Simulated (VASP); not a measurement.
# CaPbF6 in VASP: a series of runs, part 2 of 2

VASP 6.6.1. Earlier steps stand in the parts before.

## 4. Single point, PBE

INCAR reads:

```
SYSTEM = CaPbF6
ALGO = Normal
EDIFF = 1E-6
ENCUT = 520
GGA = PE
GGA_COMPAT = .FALSE.
ISIF = 2
ISMEAR = 0
LASPH = .TRUE.
LCHARG = .FALSE.
LREAL = .FALSE.
LWAVE = .FALSE.
NBANDS = 43
NELM = 120
PREC = Accurate
SIGMA = 0.1
```

KPOINTS reads:

```
k-points
0
G
  3 3 3
  0 0 0
```

POSCAR reads:

```
CaPbF6
1.0
    4.5164770000      0.2077620000     -0.9901200000
    1.0385480000      5.8510720000     -0.7425400000
    0.3994550000      1.3198930000      6.3417120000
F Ca Pb
6 1 1
Direct
    0.4152736025      0.2266944887      0.9837609190
    1.0149204005      0.9388512657     -0.1703639954
    0.2931353270      0.0639912738      0.4366975716
    0.8959382272      0.7301424190      0.4473887034
    0.6698200000      0.3544083808      0.2767026597
    0.2042503480      0.5543227777      0.3756623117
    0.4233951683      0.9408414226      0.8062522256
    0.0647551619      0.3528419586      0.1514726069
```

Potentials or basis: VASP PAW PBE potentials, release 64 (F, Ca_sv, Pb_d).

Started as:

```
cat potpaw_PBE.64/F/POTCAR potpaw_PBE.64/Ca_sv/POTCAR potpaw_PBE.64/Pb_d/POTCAR > POTCAR
mpirun -np 1 vasp_std > vasp.out
```

OUTCAR:

```text
SYSTEM = CaPbF6
   EDIFF = 1E-6
   ENCUT = 520
   GGA = PE
   ISIF = 2
   ISMEAR = 0
   LASPH = .TRUE.
   LREAL = .FALSE.
   NELM = 120
   PREC = Accurate

 ion  position               nearest neighbor table
   1  0.415  0.227  0.984-   8 2.11   7 2.14
   2  0.015  0.939  0.830-   7 1.92
   3  0.293  0.064  0.437-   8 2.36   7 2.39
   4  0.896  0.730  0.447-   6 1.71
   5  0.670  0.354  0.277-   8 2.10   8 2.81
   6  0.204  0.554  0.376-   4 1.71   8 2.10
   7  0.423  0.941  0.806-   2 1.92   1 2.14   3 2.39
   8  0.065  0.353  0.151-   6 2.10   5 2.10   1 2.11   3 2.36   5 2.81

  LATTYP: Found a triclinic cell.
 ALAT       =     9.2109347378
 B/A-ratio  =     1.4283638200
 C/A-ratio  =     0.7201840955
 COS(alpha) =     0.0054779238
 COS(beta)  =     0.6031444160
 COS(gamma) =     0.7718495951

  Lattice vectors:

 A1 = (  -1.4380030000,  -7.1709650000,  -5.5991720000)
 A2 = (  -5.3153870000,  -2.8475480000, -11.6933040000)
 A3 = (   3.4779290000,  -5.6433100000,  -0.2475800000)

Analysis of symmetry for initial positions (statically):
=====================================================================
 Subroutine PRICEL returns:
 Original cell was already a primitive cell.

 Routine SETGRP: Setting up the symmetry group for a
 triclinic supercell.

 Subroutine GETGRP returns: Found  1 space group operations
 (whereof  1 operations were pure point group operations)
 out of a pool of  2 trial point group operations.

The static configuration has the point symmetry C_1 .

Analysis of symmetry for dynamics (positions and initial velocities):
=====================================================================
[... 130 lines left out ...]
     AMIX     =   0.40;   BMIX     =  1.00
     AMIX_MAG =   1.60;   BMIX_MAG =  1.00
  volume/ion in A,a.u.               =      21.44       144.70
  Fermi-wavevector in a.u.,A,eV,Ry     =   1.190694  2.250086 19.289692  1.417752
  Thomas-Fermi vector in A             =   2.326773
   LORBIT       =      0    0 simple, 1 ext, 2 COOP (PROOUT), +10 PAW based schemes
   GGA     = PE    functional components
   LHFCALC =     F    Hartree Fock is set to
   AEXX    =    0.0000 exact exchange contribution
   IVDW    =     0    specifies the selected vdW correction
   LEPSILON=     F    determine dielectric tensor
   LRPA    =     F    only Hartree local field effects (RPA)
 non-spin polarized calculation
 Gauss-broadening in eV      SIGMA  =   0.10
  energy-cutoff  :      520.00
  volume of cell :      171.54
 maximum number of plane-waves:      4640
 NGX is ok and might be reduce to    36

 number of electron      65.9999987 magnetization

 Free energy of the ion-electron system (eV)
  ---------------------------------------------------
  ext. energy  EPLUGINS =         0.00000000
  ---------------------------------------------------
  free energy    TOTEN  =       -31.59632989 eV

  energy without entropy =      -31.59301843  energy(sigma->0) =      -31.59467416

 E-fermi :  -1.6650     XC(G=0):  -7.3893

 val. band max:       -1.8079726930   @ k =   0.3333  -0.3333   0.3333
 cond. band min:      -1.5008861819   @ k =   0.3333  -0.3333   0.3333
 fundamental gap:      0.3070865111
 Fermi energy:        -1.6649561993

 k-point     1 :       0.0000    0.0000    0.0000
  band No.  band energies     occupation
      1     -40.0087      2.00000
      2     -25.0804      2.00000
      3     -24.0987      2.00000
      4     -23.2380      2.00000
      5     -22.8001      2.00000
      6     -22.0494      2.00000
[... 633 lines left out ...]
     42       6.2943      0.00000
     43       7.3627      0.00000

------------------------ aborting loop because EDIFF is reached ----------------------------------------

  FORCE on cell =-STRESS in cart. coord.  units (eV):
  Direction    XX          YY          ZZ          XY          YZ          ZX
  --------------------------------------------------------------------------------------
  -------------------------------------------------------------------------------------
  Total        6.1898747      4.9625673     -0.2893428      0.7189071      5.3009216     -3.8400958
  in kB       57.8128765     46.3499347     -2.7024355      6.7145284     49.5101344    -35.8661518
  external PRESSURE =      33.8201252 kB  Pullay stress =       0.0000000 kB

 VOLUME and BASIS-vectors are now :
 -----------------------------------------------------------------------------
  energy-cutoff  :      520.00
  volume of cell :      171.54
      direct lattice vectors                 reciprocal lattice vectors
     4.516477000  0.207762000 -0.990120000     0.222022102 -0.040123264 -0.005634034
     1.038548000  5.851072000 -0.742540000    -0.015299081  0.169275624 -0.034267469
     0.399455000  1.319893000  6.341712000     0.032872566  0.013555815  0.152794177

 POSITION                                       TOTAL-FORCE (eV/Angst)
 -----------------------------------------------------------------------------------
      2.50398      2.71114      5.65923         0.795917     -0.780950     -1.547679
      1.37383      6.59142      4.54941        -2.555848     -0.231097      1.344101
      1.56484      1.01171      2.43165        -0.044135      0.353798     -0.174691
      4.98348      5.04876      1.40796        -0.699170      0.626639      0.385328
      3.50383      2.57805      0.82840        -0.840522      0.697293      0.646046
      1.64824      3.78165      1.76850         1.541768      0.834236      0.493162
      3.21143      6.65706      3.99520         2.184374     -0.175290     -2.490577
      0.71941      2.27788      0.63448        -0.382383     -1.324629      1.344310
 -----------------------------------------------------------------------------------
    total drift:                               -0.000559      0.001291     -0.000425

  FREE ENERGIE OF THE ION-ELECTRON SYSTEM (eV)
  ---------------------------------------------------
  free  energy   TOTEN  =       -31.5963298886 eV

  energy  without entropy=      -31.5930184292  energy(sigma->0) =      -31.59467416
```

OSZICAR:

```text
N       E                     dE             d eps       ncg     rms          rms(c)
DAV:   1     0.773027352374E+03    0.77303E+03   -0.33471E+04  1207   0.153E+03
DAV:   2     0.638036037735E+02   -0.70922E+03   -0.66219E+03  1371   0.428E+02
DAV:   3    -0.315282549056E+02   -0.95332E+02   -0.93048E+02  1431   0.175E+02
[... 13 lines left out ...]
DAV:  17    -0.315963093447E+02    0.11576E-03   -0.72237E-04  1816   0.874E-02    0.250E-02
DAV:  18    -0.315963283047E+02   -0.18960E-04   -0.36979E-05  1386   0.401E-02    0.111E-02
DAV:  19    -0.315963327948E+02   -0.44900E-05   -0.42853E-05  1488   0.191E-02    0.279E-02
DAV:  20    -0.315963295105E+02    0.32843E-05   -0.27702E-05  1121   0.144E-02    0.245E-03
DAV:  21    -0.315963298886E+02   -0.37810E-06   -0.68185E-07   690   0.550E-03
   1 F= -.31596330E+02 E0= -.31594674E+02  d E =-.331146E-02
```

Wall time 1.8 min (1 thread of Intel Xeon (Emerald Rapids), shared host); peak memory 0.33 GiB.

Results:

```yaml
Free_energy: -31.5963 eV
Pressure: 3.4 GPa
Largest_force: 3.317 eV/Å
Band_gap_on_the_k_mesh: 0.31 eV
```

Forces in eV/Å, atoms in the order of the input:
```
F    0.796 -0.781 -1.548
F   -2.556 -0.231  1.344
F   -0.044  0.354 -0.175
F   -0.699  0.627  0.385
F   -0.841  0.697  0.646
F    1.542  0.834  0.493
Ca   2.184 -0.175 -2.491
Pb  -0.382 -1.325  1.344
```

Levels at points of the mesh, in eV from the valence-band top:
| k point | band 29 | band 30 | band 31 | band 32 | band 33 | band 34 | band 35 | band 36 | band 37 | band 38 |
| --- | --- | --- | --- | --- | --- | --- | --- | --- | --- | --- |
| (0.00, 0.00, 0.00) | -1.37 | -1.26 | -0.95 | -0.75 | -0.43 | 0.32 | 4.63 | 5.85 | 6.31 | 6.81 |

Caveat: the k points lie up to 0.47 Å⁻¹ apart; spin-orbit coupling is left out, which moves the levels of the heavy elements.

## 5. The runs side by side

```csv
cell,gap on the mesh (eV),pressure (GPa),largest force (eV/Å)
"as given, atomic positions A",0.15,-8.2,3.42
"as given, atomic positions B",0.14,-3.3,3.22
"as given, atomic positions C",0.31,3.4,3.32
```

Alike in all rows: task single point; level PBE; potentials or basis VASP PAW PBE potentials, release 64 (F, Ca_sv, Pb_d); no spin polarisation; k mesh 3 × 3 × 3; cutoff (eV) 520; smearing gaussian 0.1 eV.

Caveats: all runs use coarse meshes; spin-orbit coupling is left out, which moves the levels of the heavy elements.

Total energies depend on the potentials used, so only differences within one code and one set of settings carry meaning.
